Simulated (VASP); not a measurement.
# In (Im-3m) in VASP: further runs

Aim: see how the results for In move with the level of theory and the settings. Levels: MS2, PBEsol-based global hybrid with 25 % exact exchange, B3LYP. Tasks: relaxation of cell and atoms.

All numbers are computed with VASP 6.6.1; they aren't measurements. Logs are shortened: lines on timing, memory, paths and dates and some standing lists are left out, and cuts for length are marked.

### Step 1. The cell of the first run

Symmetry: Im-3m, No. 229, cubic system. The conventional cell has a = 3.701 Å, b = 3.701 Å, c = 3.701 Å, α = 90.00°, β = 90.00°, γ = 90.00°. Within 4.2 Å of In (site symmetry m-3m) lie 14 In at 3.21 to 3.70 Å.

This isn't the form of In at room conditions, which is tetragonal.

### Step 2. Relaxation of cell and atoms, MS2 (25.35 Å³/atom)

The input, POSCAR:

```
In
1.0
   -1.8506118673      1.8506118673      1.8506118673
    1.8506118673     -1.8506118673      1.8506118673
    1.8506118673      1.8506118673     -1.8506118673
In
1
Direct
    0.0000000000      0.0000000000      0.0000000000
```

The input, INCAR.step1:

```
SYSTEM = In
METAGGA = MS2 ; ISMEAR = 0
SIGMA = 0.04 ; LWAVE = .FALSE.
LCHARG = .FALSE. ; NSW = 80
PREC = Accurate ; LASPH = .TRUE.
LREAL = .FALSE. ; ALGO = Normal
EDIFF = 1E-7 ; NELM = 120
GGA_COMPAT = .FALSE. ; IBRION = 2
ISIF = 3 ; EDIFFG = -0.002
NELMIN = 4 ; ENCUT = 620
LMIXTAU = .TRUE. ; KPAR = 2
POTIM = 0.5
```

The input, INCAR.step4:

```
SYSTEM = In
METAGGA = MS2 ; ISMEAR = 0
SIGMA = 0.04 ; LWAVE = .FALSE.
LCHARG = .FALSE. ; PREC = Accurate
LASPH = .TRUE. ; LREAL = .FALSE.
ALGO = Normal ; EDIFF = 1E-7
NELM = 120 ; GGA_COMPAT = .FALSE.
ISIF = 2 ; ENCUT = 620
LMIXTAU = .TRUE. ; KPAR = 2
```

The input, KPOINTS:

```
Automatic mesh
0
Gamma
  14 14 14
  0 0 0
```

Potentials or basis: VASP PAW PBE potentials, release 64 (In_d).

Run with:

```sh
cat potpaw_PBE.64/In_d/POTCAR > POTCAR
cp INCAR.step1 INCAR
cp POSCAR.step1 POSCAR
mpirun -np 2 vasp_std > vasp.out
cp CONTCAR POSCAR
mpirun -np 2 vasp_std > vasp.out
cp CONTCAR POSCAR
mpirun -np 2 vasp_std > vasp.out
cp CONTCAR POSCAR
cp INCAR.step4 INCAR
mpirun -np 2 vasp_std > vasp.out
```

OUTCAR:

```text
SYSTEM = In
   METAGGA = MS2
   ISMEAR = 0
   PREC = Accurate
   LASPH = .TRUE.
   LREAL = .FALSE.
   EDIFF = 1E-7
   NELM = 120
   ISIF = 2
   ENCUT = 620

 ion  position               nearest neighbor table
   1  0.000  0.000  0.000-

  LATTYP: Found a body centered cubic cell.
 ALAT       =     3.7045072750

  Lattice vectors:

 A1 = (  -1.8522536375,   1.8522536375,   1.8522536375)
 A2 = (   1.8522536375,  -1.8522536375,   1.8522536375)
 A3 = (   1.8522536375,   1.8522536375,  -1.8522536375)

Analysis of symmetry for initial positions (statically):
=====================================================================
 Subroutine PRICEL returns:
 Original cell was already a primitive cell.

 Routine SETGRP: Setting up the symmetry group for a
 body centered cubic supercell.

 Subroutine GETGRP returns: Found 48 space group operations
 (whereof 48 operations were pure point group operations)
 out of a pool of 48 trial point group operations.

The static configuration has the point symmetry O_h .

Analysis of symmetry for dynamics (positions and initial velocities):
=====================================================================
 Subroutine PRICEL returns:
 Original cell was already a primitive cell.

 Routine SETGRP: Setting up the symmetry group for a
 body centered cubic supercell.

 Subroutine GETGRP returns: Found 48 space group operations
 (whereof 48 operations were pure point group operations)
 out of a pool of 48 trial point group operations.

The dynamic configuration has the point symmetry O_h .

 Subroutine INISYM returns: Found 48 space group operations
 (whereof 48 operations are pure point group operations),
 and found     1 'primitive' translations

----------------------------------------------------------------------------------------

                                     Primitive cell

  volume of cell :      25.4192

  direct lattice vectors                    reciprocal lattice vectors
    -1.852253637  1.852253637  1.852253637     0.000000000  0.269941432  0.269941432
     1.852253637 -1.852253637  1.852253637     0.269941432  0.000000000  0.269941432
     1.852253637  1.852253637 -1.852253637     0.269941432  0.269941432  0.000000000

  length of vectors
     3.208197409  3.208197409  3.208197409     0.381754835  0.381754835  0.381754835

  position of ions in fractional coordinates (direct lattice)
     0.000000000  0.000000000  0.000000000

  ion indices of the primitive-cell ions
   primitive index   ion index
                 1           1

----------------------------------------------------------------------------------------

 KPOINTS: Automatic mesh

Automatic generation of k-mesh.
 Grid dimensions read from file:
 generate k-points for:   14   14   14

 Generating k-lattice:

  Cartesian coordinates                     Fractional coordinates (reciprocal lattice)
     0.000000000  0.019281531  0.019281531     0.071428571  0.000000000  0.000000000
     0.019281531  0.000000000  0.019281531     0.000000000  0.071428571  0.000000000
     0.019281531  0.019281531  0.000000000     0.000000000  0.000000000  0.071428571

  Length of vectors
     0.027268202  0.027268202  0.027268202

  Shift w.r.t. Gamma in fractional coordinates (k-lattice)
     0.000000000  0.000000000  0.000000000

 Subroutine IBZKPT returns following result:
 ===========================================

 Found    104 irreducible k-points:

 Following reciprocal coordinates:
            Coordinates               Weight
  0.000000  0.000000  0.000000      1.000000
  0.071429  0.000000  0.000000     12.000000
  0.142857  0.000000  0.000000     12.000000
  0.214286  0.000000  0.000000     12.000000
  0.285714  0.000000  0.000000     12.000000
  0.357143  0.000000  0.000000     12.000000
[... 16 lines left out ...]
  0.285714  0.285714  0.000000     24.000000
  0.357143  0.285714  0.000000     24.000000
 [... further k-points ...]
   k-points           NKPTS =    104   k-points in BZ     NKDIM =    104   number of bands    NBANDS=     10
   number of dos      NEDOS =    301   number of ions     NIONS =      1
   total plane-waves  NPLWV =  21952
   dimension x,y,z NGX =    28 NGY =   28 NGZ =   28
   dimension x,y,z NGXF=    56 NGYF=   56 NGZF=   56
   ions per type =               1
   NGX,Y,Z   is equivalent  to a cutoff of  14.51, 14.51, 14.51 a.u.
   NGXF,Y,Z  is equivalent  to a cutoff of  29.02, 29.02, 29.02 a.u.
 SYSTEM =  In
   PREC   = accura    normal or accurate (medium, high low for compatibility)
   ISTART =      0    job   : 0-new  1-cont  2-samecut
   ICHARG =      2    charge: 1-file 2-atom 10-const
   ISPIN  =      1    spin polarized calculation?
   LNONCOLLINEAR =      F non collinear calculations
   LSORBIT =      F    spin-orbit coupling
   LASPH  =      T    aspherical Exc in radial PAW
   ENCUT  =  620.0 eV  45.57 Ry    6.75 a.u.   6.51  6.51  6.51*2*pi/ulx,y,z
   NELM   =    120;   NELMIN=  2; NELMDL=  0     # of ELM steps
   EDIFF  = 0.1E-06   stopping-criterion for ELM
   LREAL  =      F    real-space projection
   EDIFFG = 0.1E-05   stopping-criterion for IOM
   NSW    =      0    number of steps for IOM
   IBRION =     -1    ionic relax: 0-MD 1-quasi-New 2-CG
   NFREE  =      0    steps in history (QN), initial steepest desc. (CG)
   ISIF   =      2    stress and relaxation
   ISYM   =      2    0-nonsym 1-usesym 2-fastsym
   POTIM  = 0.5000    time-step for ionic-motion
   TEBEG  =    0.0;   TEEND  =   0.0 temperature during run

   SCALEE = 1.0000    scale energy and forces
   PSTRESS=    0.0 pullay stress
   NELECT =      13.0000    total number of electrons
   NUPDOWN=      -1.0000    fix difference up-down
   EMIN   =  10.00;   EMAX   =-10.00  energy-range for DOS
   EFERMI =   0.00;   METHOD = LEGACY
   ISMEAR =     0;   SIGMA  =   0.04  broadening in eV -4-tet -1-fermi 0-gaus
   EFERMI_NEDOS =   21; number of points for ismear=-14 and -15
   IALGO  =     38    algorithm
   IMIX   =      4    mixing-type and parameters
     AMIX     =   0.40;   BMIX     =  1.00
     AMIX_MAG =   1.60;   BMIX_MAG =  1.00
  volume/ion in A,a.u.               =      25.42       171.54
  Fermi-wavevector in a.u.,A,eV,Ry     =   1.309188  2.474007 23.320037  1.713974
  Thomas-Fermi vector in A             =   2.439804
   LORBIT       =      0    0 simple, 1 ext, 2 COOP (PROOUT), +10 PAW based schemes
   METAGGA = MS2    functional components
   LHFCALC =     F    Hartree Fock is set to
   AEXX    =    0.0000 exact exchange contribution
   IVDW    =     0    specifies the selected vdW correction
   LEPSILON=     F    determine dielectric tensor
   LRPA    =     F    only Hartree local field effects (RPA)

   CSHIFT  =0.1000    complex shift for real part using Kramers Kronig

   OMEGAMAX=  -1.0    maximum frequency
 non-spin polarized calculation
 Gauss-broadening in eV      SIGMA  =   0.04
  energy-cutoff  :      620.00
  volume of cell :       25.42
 maximum number of plane-waves:       935
 NGX is ok and might be reduce to    28

 number of electron      13.0000001 magnetization

 Free energy of the ion-electron system (eV)
  ---------------------------------------------------
  ext. energy  EPLUGINS =         0.00000000
  ---------------------------------------------------
  free energy    TOTEN  =         0.67272184 eV

  energy without entropy =        0.67336544  energy(sigma->0) =        0.67304364

 E-fermi :   7.7297     XC(G=0): -10.9809

 val. band max:        7.7270901274   @ k =  -0.4286  -0.4286   0.2857
 cond. band min:       7.7321085428   @ k =   0.5000   0.5000   0.4286
 fundamental gap:      0.0050184154
 Fermi energy:         7.7296526742

 k-point     1 :       0.0000    0.0000    0.0000
  band No.  band energies     occupation
      1      -7.2047      2.00000
      2      -7.2047      2.00000
      3      -7.2047      2.00000
      4      -6.8985      2.00000
      5      -6.8985      2.00000
      6      -2.0969      2.00000
      7      19.3991      0.00000
      8      19.3991      0.00000
      9      19.3991      0.00000
     10      20.8523      0.00000

 k-point     2 :       0.0714    0.0000    0.0000
  band No.  band energies     occupation
      1      -7.2108      2.00000
      2      -7.1992      2.00000
      3      -7.1818      2.00000
      4      -6.9050      2.00000
      5      -6.8987      2.00000
      6      -1.9747      2.00000
      7      18.0642      0.00000
      8      18.7561      0.00000
      9      19.0465      0.00000
     10      20.2024      0.00000

 k-point     3 :       0.1429    0.0000    0.0000
  band No.  band energies     occupation
      1      -7.2279      2.00000
      2      -7.1873      2.00000
      3      -7.1172      2.00000
      4      -6.9214      2.00000
      5      -6.8992      2.00000
      6      -1.6051      2.00000
      7      15.5071      0.00000
      8      17.5467      0.00000
      9      18.1528      0.00000
     10      19.6172      0.00000

 k-point     4 :       0.2143    0.0000    0.0000
  band No.  band energies     occupation
      1      -7.2525      2.00000
      2      -7.1814      2.00000
      3      -7.0221      2.00000
      4      -6.9373      2.00000
      5      -6.8997      2.00000
      6      -0.9818      2.00000
      7      12.8860      0.00000
      8      16.3410      0.00000
      9      17.1852      0.00000
     10      19.1172      0.00000
[... 222 lines left out ...]
 k-point    22 :       0.3571    0.2143    0.0000
  band No.  band energies     occupation
      1      -7.2816      2.00000
      2      -7.1422      2.00000
      3      -6.9552      2.00000
      4      -6.9173      2.00000
      5      -6.8104      2.00000
      6       3.9940      2.00000
      7       5.8760      2.00000
      8       9.3805      0.00000
      9      14.1957      0.00000
     10      19.9561      0.00000

 k-point    23 :       0.2857    0.2857    0.0000
  band No.  band energies     occupation
      1      -7.2751      2.00000
      2      -7.1017      2.00000
      3      -6.9804      2.00000
      4      -6.9143      2.00000
      5      -6.8345      2.00000
      6       3.8793      2.00000
      7       7.0335      2.00000
      8       8.0147      0.00000
      9      14.1257      0.00000
     10      20.9991      0.00000

 k-point    24 :       0.3571    0.2857    0.0000
  band No.  band energies     occupation
      1      -7.2745      2.00000
      2      -7.0753      2.00000
      3      -7.0023      2.00000
      4      -6.8957      2.00000
      5      -6.8511      2.00000
      6       5.0083      2.00000
      7       6.0273      2.00000
      8       7.5432      2.00000
      9      14.0259      0.00000
     10      21.0776      0.00000

 [... further k-points ...]

------------------------ aborting loop because EDIFF is reached ----------------------------------------

  FORCE on cell =-STRESS in cart. coord.  units (eV):
  Direction    XX          YY          ZZ          XY          YZ          ZX
  --------------------------------------------------------------------------------------
  -------------------------------------------------------------------------------------
  Total       -0.0005653     -0.0005653     -0.0005653     -0.0000000     -0.0000000     -0.0000000
  in kB       -0.0356328     -0.0356328     -0.0356328     -0.0000000     -0.0000000     -0.0000000
  external PRESSURE =      -0.0356328 kB  Pullay stress =       0.0000000 kB

 VOLUME and BASIS-vectors are now :
 -----------------------------------------------------------------------------
  energy-cutoff  :      620.00
  volume of cell :       25.42
      direct lattice vectors                 reciprocal lattice vectors
    -1.852253637  1.852253637  1.852253637     0.000000000  0.269941432  0.269941432
     1.852253637 -1.852253637  1.852253637     0.269941432  0.000000000  0.269941432
     1.852253637  1.852253637 -1.852253637     0.269941432  0.269941432  0.000000000

 POSITION                                       TOTAL-FORCE (eV/Angst)
 -----------------------------------------------------------------------------------
      0.00000      0.00000      0.00000         0.000000      0.000000      0.000000
 -----------------------------------------------------------------------------------
    total drift:                                0.000000     -0.000000     -0.000000

  FREE ENERGIE OF THE ION-ELECTRON SYSTEM (eV)
  ---------------------------------------------------
  free  energy   TOTEN  =         0.6727218371 eV

  energy  without entropy=        0.6733654379  energy(sigma->0) =        0.67304364
```

It took 5.4 min on 2 MPI ranks of Intel Xeon Platinum 8488C (Sapphire Rapids), shared host; peak memory 0.18 GiB.

Results:

```
Free energy                           : 0.6727 eV
Relaxed volume                        : 25.42 Å³/atom
Relaxed cell                          : a = 3.208 Å, b = 3.208 Å, c = 3.208 Å, α = 109.47°, β = 109.47°, γ = 109.47°
Space group after relaxing (to 0.1 Å) : Im-3m (No. 229)
Energy gained by relaxing             : 0.1 meV/atom
Ionic steps                           : 4
Pressure after relaxing               : 0.0 GPa
Band gap on the k mesh                : zero (an odd number of electrons rules out a gap without spin polarisation)
```

Final structure:
```
In
1.0
    -1.85225    1.85225    1.85225
     1.85225   -1.85225    1.85225
     1.85225    1.85225   -1.85225
In
1
Direct
  0.00000 0.00000 0.00000
```

Caveat: the PAW data sets were made with another functional, which shifts forces and pressure a little; spin-orbit coupling is left out, which moves the levels of the heavy elements.

[end of part 1 of 2]

The gap in the log of VASP goes by the Fermi energy; the results here count the filled bands.